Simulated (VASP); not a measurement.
# TiHg (P4/mmm) in VASP: single point with LDA

Aim: the single point of TiHg with LDA.

Program: VASP 6.6.1. These are calculated values, not measurements. Logs are shortened: lines on timing, memory, paths and dates and some standing lists are left out, and cuts for length are marked.

**1. The cell of the first run**

Symmetry: P4/mmm, No. 123, tetragonal system. The conventional cell has a = 3.009 Å, b = 3.009 Å, c = 4.001 Å, α = 90.00°, β = 90.00°, γ = 90.00°. Within 3.8 Å of Ti (site symmetry 4/mmm) lie 8 Hg at 2.92 Å and 4 Ti at 3.01 Å. Within 3.8 Å of Hg (site symmetry 4/mmm) lie 8 Ti at 2.92 Å and 4 Hg at 3.01 Å.

**2. Single point, LDA (zz strain of -1 %)**

Contents of INCAR:

```
SYSTEM = TiHg
PREC = Accurate
ENCUT = 520
EDIFF = 1E-6
ISMEAR = -1
SIGMA = 0.08
LREAL = .FALSE.
LASPH = .TRUE.
NELM = 80
ALGO = Normal
ISIF = 2
LWAVE = .FALSE.
LCHARG = .FALSE.
GGA = CA
NBANDS = 19
```

Contents of KPOINTS:

```
Automatic mesh
0
G
  14 14 10
  0 0 0
```

Contents of POSCAR:

```
TiHg
1.0
    3.0090000000      0.0000000000      0.0000000000
    0.0000000000      3.0090000000      0.0000000000
    0.0000000000      0.0000000000      4.0005900000
Ti Hg
1 1
Direct
    0.5000000000      0.5000000000      0.5000000000
    0.0000000000      0.0000000000      0.0000000000
```

Potentials or basis: VASP PAW LDA potentials, release 64 (Ti_sv, Hg).

On the command line:

```bash
$ cat potpaw_LDA.64/Ti_sv/POTCAR potpaw_LDA.64/Hg/POTCAR > POTCAR
$ mpirun -np 1 vasp_std > vasp.out
```

OUTCAR:

```text
SYSTEM = TiHg
   PREC = Accurate
   ENCUT = 520
   EDIFF = 1E-6
   ISMEAR = -1
   LREAL = .FALSE.
   LASPH = .TRUE.
   NELM = 80
   ISIF = 2
   GGA = CA

 ion  position               nearest neighbor table
   1  0.500  0.500  0.500-   2 2.92   2 2.92   2 2.92   2 2.92   2 2.92   2 2.92   2 2.92   2 2.92

   2  0.000  0.000  0.000-   1 2.92   1 2.92   1 2.92   1 2.92   1 2.92   1 2.92   1 2.92   1 2.92

  LATTYP: Found a simple tetragonal cell.
 ALAT       =     3.0090000000
 C/A-ratio  =     1.3295413759

  Lattice vectors:

 A1 = (   3.0090000000,   0.0000000000,   0.0000000000)
 A2 = (   0.0000000000,   3.0090000000,   0.0000000000)
 A3 = (   0.0000000000,   0.0000000000,   4.0005900000)

Analysis of symmetry for initial positions (statically):
=====================================================================
 Subroutine PRICEL returns:
 Original cell was already a primitive cell.

 Routine SETGRP: Setting up the symmetry group for a
 simple tetragonal supercell.

 Subroutine GETGRP returns: Found 16 space group operations
 (whereof 16 operations were pure point group operations)
 out of a pool of 16 trial point group operations.

The static configuration has the point symmetry D_4h.

Analysis of symmetry for dynamics (positions and initial velocities):
=====================================================================
 Subroutine PRICEL returns:
 Original cell was already a primitive cell.

 Routine SETGRP: Setting up the symmetry group for a
 simple tetragonal supercell.

 Subroutine GETGRP returns: Found 16 space group operations
 (whereof 16 operations were pure point group operations)
 out of a pool of 16 trial point group operations.

The dynamic configuration has the point symmetry D_4h.

 Subroutine INISYM returns: Found 16 space group operations
 (whereof 16 operations are pure point group operations),
 and found     1 'primitive' translations

----------------------------------------------------------------------------------------

                                     Primitive cell

  volume of cell :      36.2217

  direct lattice vectors                    reciprocal lattice vectors
     3.009000000  0.000000000  0.000000000     0.332336324  0.000000000  0.000000000
     0.000000000  3.009000000  0.000000000     0.000000000  0.332336324  0.000000000
     0.000000000  0.000000000  4.000590000     0.000000000  0.000000000  0.249963130

  length of vectors
     3.009000000  3.009000000  4.000590000     0.332336324  0.332336324  0.249963130

  position of ions in fractional coordinates (direct lattice)
     0.500000000  0.500000000  0.500000000
     0.000000000  0.000000000  0.000000000

  ion indices of the primitive-cell ions
   primitive index   ion index
                 1           1
                 2           2

----------------------------------------------------------------------------------------

 KPOINTS: Automatic mesh

Automatic generation of k-mesh.
 Grid dimensions read from file:
 generate k-points for:   14   14   10

 Generating k-lattice:

  Cartesian coordinates                     Fractional coordinates (reciprocal lattice)
     0.023738309  0.000000000  0.000000000     0.071428571  0.000000000  0.000000000
     0.000000000  0.023738309  0.000000000     0.000000000  0.071428571  0.000000000
     0.000000000  0.000000000  0.024996313     0.000000000  0.000000000  0.100000000

  Length of vectors
     0.023738309  0.023738309  0.024996313

  Shift w.r.t. Gamma in fractional coordinates (k-lattice)
     0.000000000  0.000000000  0.000000000

 Subroutine IBZKPT returns following result:
 ===========================================

 Found    216 irreducible k-points:

 Following reciprocal coordinates:
            Coordinates               Weight
  0.000000  0.000000  0.000000      1.000000
  0.071429  0.000000  0.000000      4.000000
  0.142857  0.000000  0.000000      4.000000
  0.214286  0.000000  0.000000      4.000000
  0.285714  0.000000  0.000000      4.000000
  0.357143  0.000000  0.000000      4.000000
[... 16 lines left out ...]
  0.285714  0.214286  0.000000      8.000000
  0.357143  0.214286  0.000000      8.000000
 [... further k-points ...]
   k-points           NKPTS =    216   k-points in BZ     NKDIM =    216   number of bands    NBANDS=     19
   number of dos      NEDOS =    301   number of ions     NIONS =      2
   total plane-waves  NPLWV =  17280
   dimension x,y,z NGX =    24 NGY =   24 NGZ =   30
   dimension x,y,z NGXF=    48 NGYF=   48 NGZF=   60
   ions per type =               1   1
   NGX,Y,Z   is equivalent  to a cutoff of  13.26, 13.26, 12.47 a.u.
   NGXF,Y,Z  is equivalent  to a cutoff of  26.52, 26.52, 24.93 a.u.
 SYSTEM =  TiHg
   PREC   = accura    normal or accurate (medium, high low for compatibility)
   ISTART =      0    job   : 0-new  1-cont  2-samecut
   ICHARG =      2    charge: 1-file 2-atom 10-const
   ISPIN  =      1    spin polarized calculation?
   LNONCOLLINEAR =      F non collinear calculations
   LSORBIT =      F    spin-orbit coupling
   LASPH  =      T    aspherical Exc in radial PAW
   ENCUT  =  520.0 eV  38.22 Ry    6.18 a.u.   5.59  5.59  7.44*2*pi/ulx,y,z
   NELM   =     80;   NELMIN=  2; NELMDL= -5     # of ELM steps
   EDIFF  = 0.1E-05   stopping-criterion for ELM
   LREAL  =      F    real-space projection
   EDIFFG = 0.1E-04   stopping-criterion for IOM
   NSW    =      0    number of steps for IOM
   IBRION =     -1    ionic relax: 0-MD 1-quasi-New 2-CG
   NFREE  =      0    steps in history (QN), initial steepest desc. (CG)
   ISIF   =      2    stress and relaxation
   ISYM   =      2    0-nonsym 1-usesym 2-fastsym
   POTIM  = 0.5000    time-step for ionic-motion
   TEBEG  =    0.0;   TEEND  =   0.0 temperature during run
   PSTRESS=    0.0 pullay stress
   NELECT =      24.0000    total number of electrons
   NUPDOWN=      -1.0000    fix difference up-down
   EMIN   =  10.00;   EMAX   =-10.00  energy-range for DOS
   EFERMI =   0.00;   METHOD = LEGACY
   ISMEAR =    -1;   SIGMA  =   0.08  broadening in eV -4-tet -1-fermi 0-gaus
   EFERMI_NEDOS =   21; number of points for ismear=-14 and -15
   IALGO  =     38    algorithm
   IMIX   =      4    mixing-type and parameters
     AMIX     =   0.40;   BMIX     =  1.00
     AMIX_MAG =   1.60;   BMIX_MAG =  1.00
  volume/ion in A,a.u.               =      18.11       122.22
  Fermi-wavevector in a.u.,A,eV,Ry     =   1.427214  2.697043 27.714249  2.036940
  Thomas-Fermi vector in A             =   2.547408
   LORBIT       =      0    0 simple, 1 ext, 2 COOP (PROOUT), +10 PAW based schemes
   GGA     = CA    functional components
   LHFCALC =     F    Hartree Fock is set to
   AEXX    =    0.0000 exact exchange contribution
   IVDW    =     0    specifies the selected vdW correction
   LEPSILON=     F    determine dielectric tensor
   LRPA    =     F    only Hartree local field effects (RPA)
 non-spin polarized calculation
  energy-cutoff  :      520.00
  volume of cell :       36.22
 maximum number of plane-waves:      1007
 NGX is ok and might be reduce to    24

 number of electron      23.9999998 magnetization

 Free energy of the ion-electron system (eV)
  ---------------------------------------------------
  ext. energy  EPLUGINS =         0.00000000
  ---------------------------------------------------
  free energy    TOTEN  =        -9.84467681 eV

  energy without entropy =       -9.78758664  energy(sigma->0) =       -9.81613172

 E-fermi :   6.3326     XC(G=0): -12.1257

 val. band max:        6.3288393235   @ k =   0.4286   0.0714   0.5000
 cond. band min:       6.3357202697   @ k =   0.5000   0.1429   0.1000
 fundamental gap:      0.0068809462
 Fermi energy:         6.3325510309

 k-point     1 :       0.0000    0.0000    0.0000
  band No.  band energies     occupation
      1     -50.0290      2.00000
      2     -26.8010      2.00000
      3     -26.4652      2.00000
      4     -26.4652      2.00000
      5      -3.1116      2.00000
      6      -2.2822      2.00000
[... 11 lines left out ...]
     18      14.9337      0.00000
     19      14.9337      0.00000

 k-point     2 :       0.0714    0.0000    0.0000
  band No.  band energies     occupation
      1     -50.0276      2.00000
      2     -26.7997      2.00000
      3     -26.4790      2.00000
      4     -26.4641      2.00000
      5      -3.0064      2.00000
      6      -2.2337      2.00000
[... 11 lines left out ...]
     18      14.6837      0.00000
     19      15.1394      0.00000

 k-point     3 :       0.1429    0.0000    0.0000
  band No.  band energies     occupation
      1     -50.0236      2.00000
      2     -26.7961      2.00000
      3     -26.5174      2.00000
      4     -26.4609      2.00000
      5      -2.7299      2.00000
      6      -2.0597      2.00000
[... 11 lines left out ...]
     18      14.4822      0.00000
     19      15.7214      0.00000

 k-point     4 :       0.2143    0.0000    0.0000
  band No.  band energies     occupation
      1     -50.0178      2.00000
      2     -26.7908      2.00000
      3     -26.5725      2.00000
      4     -26.4564      2.00000
      5      -2.4345      2.00000
      6      -1.6411      2.00000
[... 11 lines left out ...]
     18      14.3781      0.00000
     19      16.6029      0.00000

 k-point     5 :       0.2857    0.0000    0.0000
  band No.  band energies     occupation
      1     -50.0113      2.00000
      2     -26.7850      2.00000
      3     -26.6333      2.00000
      4     -26.4513      2.00000
      5      -2.2402      2.00000
      6      -1.3790      2.00000
[... 11 lines left out ...]
     18      14.3206      0.00000
     19      17.7062      0.00000

 k-point     6 :       0.3571    0.0000    0.0000
  band No.  band energies     occupation
      1     -50.0055      2.00000
      2     -26.7798      2.00000
      3     -26.6876      2.00000
      4     -26.4468      2.00000
      5      -2.1149      2.00000
      6      -1.4186      2.00000
[... 11 lines left out ...]
     18      14.3398      0.00000
     19      18.4130      0.00000

 k-point     7 :       0.4286    0.0000    0.0000
  band No.  band energies     occupation
      1     -50.0014      2.00000
      2     -26.7762      2.00000
      3     -26.7250      2.00000
      4     -26.4436      2.00000
      5      -2.0393      2.00000
      6      -1.5258      2.00000
[... 11 lines left out ...]
     18      14.4733      0.00000
     19      17.3580      0.00000

 k-point     8 :       0.5000    0.0000    0.0000
  band No.  band energies     occupation
      1     -50.0000      2.00000
      2     -26.7748      2.00000
      3     -26.7382      2.00000
      4     -26.4425      2.00000
      5      -2.0136      2.00000
      6      -1.5632      2.00000
[... 256 lines left out ...]
 k-point    20 :       0.4286    0.1429    0.0000
  band No.  band energies     occupation
      1     -49.9962      2.00000
      2     -26.7703      2.00000
      3     -26.7178      2.00000
      4     -26.4928      2.00000
      5      -1.6446      2.00000
      6      -1.5473      2.00000
[... 11 lines left out ...]
     18      14.5917      0.00000
     19      17.1449      0.00000

 k-point    21 :       0.5000    0.1429    0.0000
  band No.  band energies     occupation
      1     -49.9948      2.00000
      2     -26.7689      2.00000
      3     -26.7309      2.00000
      4     -26.4915      2.00000
      5      -1.6135      2.00000
      6      -1.5864      2.00000
[... 11 lines left out ...]
     18      15.4831      0.00000
     19      16.5305      0.00000

 k-point    22 :       0.2143    0.2143    0.0000
  band No.  band energies     occupation
      1     -50.0067      2.00000
      2     -26.7799      2.00000
      3     -26.5654      2.00000
      4     -26.5570      2.00000
      5      -1.5506      2.00000
      6      -1.4725      2.00000
[... 11 lines left out ...]
     18      12.1914      0.00000
     19      15.0350      0.00000

 k-point    23 :       0.2857    0.2143    0.0000
  band No.  band energies     occupation
      1     -50.0004      2.00000
      2     -26.7736      2.00000
      3     -26.6208      2.00000
      4     -26.5545      2.00000
      5      -1.5003      2.00000
      6      -1.3154      2.00000
[... 11 lines left out ...]
     18      12.7889      0.00000
     19      15.1766      0.00000

 k-point    24 :       0.3571    0.2143    0.0000
  band No.  band energies     occupation
      1     -49.9946      2.00000
      2     -26.7679      2.00000
      3     -26.6737      2.00000
      4     -26.5488      2.00000
      5      -1.5260      2.00000
      6      -1.4542      2.00000
[... 11 lines left out ...]
     18      13.6853      0.00000
     19      15.5018      0.00000

 [... further k-points ...]

------------------------ aborting loop because EDIFF is reached ----------------------------------------

  FORCE on cell =-STRESS in cart. coord.  units (eV):
  Direction    XX          YY          ZZ          XY          YZ          ZX
  --------------------------------------------------------------------------------------
  -------------------------------------------------------------------------------------
  Total       -1.1324266     -1.1324266     -0.8715589      0.0000000      0.0000000      0.0000000
  in kB      -50.0901394    -50.0901394    -38.5512875      0.0000000      0.0000000      0.0000000
  external PRESSURE =     -46.2438555 kB  Pullay stress =       0.0000000 kB

 VOLUME and BASIS-vectors are now :
 -----------------------------------------------------------------------------
  energy-cutoff  :      520.00
  volume of cell :       36.22
      direct lattice vectors                 reciprocal lattice vectors
     3.009000000  0.000000000  0.000000000     0.332336324  0.000000000  0.000000000
     0.000000000  3.009000000  0.000000000     0.000000000  0.332336324  0.000000000
     0.000000000  0.000000000  4.000590000     0.000000000  0.000000000  0.249963130

 POSITION                                       TOTAL-FORCE (eV/Angst)
 -----------------------------------------------------------------------------------
      1.50450      1.50450      2.00029         0.000000      0.000000      0.000000
      0.00000      0.00000      0.00000         0.000000      0.000000      0.000000
 -----------------------------------------------------------------------------------
    total drift:                                0.000000      0.000000     -0.000000

  FREE ENERGIE OF THE ION-ELECTRON SYSTEM (eV)
  ---------------------------------------------------
  free  energy   TOTEN  =        -9.8446768080 eV

  energy  without entropy=       -9.7875866365  energy(sigma->0) =       -9.81613172
```

It took 47 s on 1 thread of Intel Xeon Platinum 8488C (Sapphire Rapids), shared host; peak memory 0.26 GiB.

What came out:

| Property | Result |
| --- | --- |
| Free energy | -9.8447 eV |
| Pressure | -4.6 GPa |
| Band gap on the k mesh | zero (bands 12 and 13 overlap by 1.10 eV) |

Caveat: the cell differs from its parent crystal (zz strain of -1 %); the cell stands under tension; spin-orbit coupling is left out, which moves the levels of the heavy elements.
